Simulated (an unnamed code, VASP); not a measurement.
**One calculation of SrLi3, two programs**

The input INCAR:

```
PREC = Accurate ; ENCUT = 600
EDIFF = 1E-7 ; ISMEAR = 0
SIGMA = 0.1 ; LREAL = F
LASPH = T ; NELM = 100
ALGO = Normal ; ISIF = 3
LWAVE = F ; LCHARG = F
GGA = PE ; IBRION = 2
NSW = 90 ; EDIFFG = -0.04
```

Contents of KPOINTS:

```
regular mesh
0
Gamma
  6 6 4
```

Contents of POSCAR:

```
SrLi3
1.0
    5.7009463897      0.0000000000      0.0000000000
   -2.8504731949      4.9371643990      0.0000000000
    0.0000000000      0.0000000000      5.1502195939
Li Sr
6 2
Direct
    0.3115000000      0.3115000000      0.2500000000
    0.0000000000      0.3115000000      0.7500000000
    0.6885000000      0.0000000000      0.2500000000
    0.6885000000      0.6885000000      0.7500000000
    0.0000000000      0.6885000000      0.2500000000
    0.3115000000      0.0000000000      0.7500000000
    0.0000000000      0.0000000000      0.0000000000
    0.0000000000      0.0000000000      0.5000000000
```

Input for the unnamed code:

```yaml
crystal:
  lattice:
    - [5.7009463897, 0.0, 0.0]
    - [-2.8504731949, 4.937164399, 0.0]
    - [0.0, 0.0, 5.1502195939]
  atoms:
    - { symbol: Li, position: [0.3115, 0.3115, 0.25] }
    - { symbol: Li, position: [0.0, 0.3115, 0.75] }
    - { symbol: Li, position: [0.6885, 0.0, 0.25] }
    - { symbol: Li, position: [0.6885, 0.6885, 0.75] }
    - { symbol: Li, position: [0.0, 0.6885, 0.25] }
    - { symbol: Li, position: [0.3115, 0.0, 0.75] }
    - { symbol: Sr, position: [0.0, 0.0, 0.0] }
    - { symbol: Sr, position: [0.0, 0.0, 0.5] }
basis:
  ecutwfc: 420
kpoints:
  mp_grid: { grid: [6, 6, 4] }
hamiltonian:
  xc: pbe
scf:
  occupations: { method: gaussian, width: 0.1 }
  lower_state_search: "off"
output:
  forces: true
  stress: true
  eigenvalues: true
relax:
  adjacent_minimum: "off"
  f_tol: 0.04
  max_steps: 70
  cell: { stress_tol: 0.4 }
```

Alike in both runs: task relaxation of cell and atoms; functional PBE; k mesh 6 × 6 × 4; occupations gaussian, width 0.1 eV; no spin polarisation.

|  | VASP | unnamed code |
| --- | --- | --- |
| version | VASP 6.6.1 | unnamed code |
| potentials or method | VASP PAW PBE potentials, release 64 (Li_sv, Sr_sv) | scalar-relativistic, plane waves, PAW |
| plane-wave cutoff (eV) | 600 | 420 |
| valence electrons in the cell | 38 | 38 |

The unnamed code gave:

```
gap on the k mesh at the Fermi level, each at its own relaxed structure (eV)  : none
relaxed volume (Å³/atom)                                                      : 32.20
relaxed length of the cell vector where the two differ most in proportion (Å) : 7.823
```

Task: Which values does VASP return?

Result: gap on the k mesh at the Fermi level, each at its own relaxed structure (eV): none; relaxed volume (Å³/atom): 28.58; relaxed length of the cell vector where the two differ most in proportion (Å): 6.835.

A gap of «none» marks a metal or a gap that the smearing closes. One of these differences is far larger than is usual between the two programs; its cause wasn't traced.

Noted on VASP's run: the cutoff is under 1.25 times that of the potentials, so the pressure is a little rough; the volume moved by over 15 %.

Cost of the runs:

|  | unnamed code | VASP |
| --- | --- | --- |
| wall time | 95 s | not given |
| run on | 1 thread | 1 core |
| processor | Intel Xeon Platinum 8375C (Ice Lake) | Intel Xeon Platinum 8488C (Sapphire Rapids) |
| launch command | `dft run input.yaml --threads 1 --pin off --max-ram 2560MiB --backend cpu --events-out ev --progress --plain --runs-dir out` | `mpirun -np 1 vasp_std > vasp.out` |

Each run was timed once on a host shared with other jobs, which can slow it. The unnamed code's time covers its whole relaxation, of 15 steps. The unnamed code was a development build.
